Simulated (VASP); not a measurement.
The system is CaO.

```xyz
2
Lattice="0.0000 2.3976 2.3976 2.3976 0.0000 2.3976 2.3976 2.3976 0.0000" Properties=species:S:1:pos:R:3 pbc="T T T"
Ca    0.0000    0.0000    0.0000
O     2.3976    2.3976    2.3976
```

Program: VASP 6.6.1. Alike in all runs: task single point; no spin polarisation; cell as given.

Task: Order these runs on this cell by their band gap on the k mesh, lowest first.
A. level r2SCAN; potentials or basis VASP PAW PBE potentials, release 64 (Ca_sv, O); k mesh 6 × 6 × 6; cutoff (eV) 660; smearing methfessel-paxton 0.2 eV
B. level PBE-based screened hybrid with 35 % exact exchange; potentials or basis VASP PAW PBE potentials, release 64 (Ca_sv, O); k mesh 4 × 4 × 4; cutoff (eV) 520; smearing gaussian 0.01 eV; grid for exact exchange (PRECFOCK) Normal; share of exact exchange 0.35; screening parameter 0.3 1/Å
C. level LDA; potentials or basis VASP PAW LDA potentials, release 64 (Ca_sv, O); k mesh 4 × 4 × 4; cutoff (eV) 600; smearing gaussian 0.01 eV
D. level r2SCAN; potentials or basis VASP PAW PBE potentials, release 64 (Ca_sv, O); k mesh 6 × 6 × 6, shifted; cutoff (eV) 660; smearing gaussian 0.01 eV
E. level r2SCAN; potentials or basis VASP PAW PBE potentials, release 64 (Ca_sv, O); k mesh 2 × 2 × 2; cutoff (eV) 660; smearing gaussian 0.01 eV

Result: C (3.45 eV), E (3.93 eV), A (4.19 eV), D (4.52 eV), B (5.63 eV).

Caveats: some runs use coarse meshes; a shifted mesh leaves out Γ, where band edges can lie (at least some runs).

A k mesh can miss the band edges.

Time and hardware: 5 timed runs behind this (inputs of 2 atoms) took 4.4 s to 13 min of wall time each (median 60 s), on one MPI rank of Intel Xeon 8481C. Of these: LDA single point, 4.4 s; r2SCAN single point (3 runs), 18 s to 13 min each. Launch command: `mpirun -np 1 vasp_std > vasp.out`. This isn't a like-for-like benchmark. The hosts were shared with other jobs.
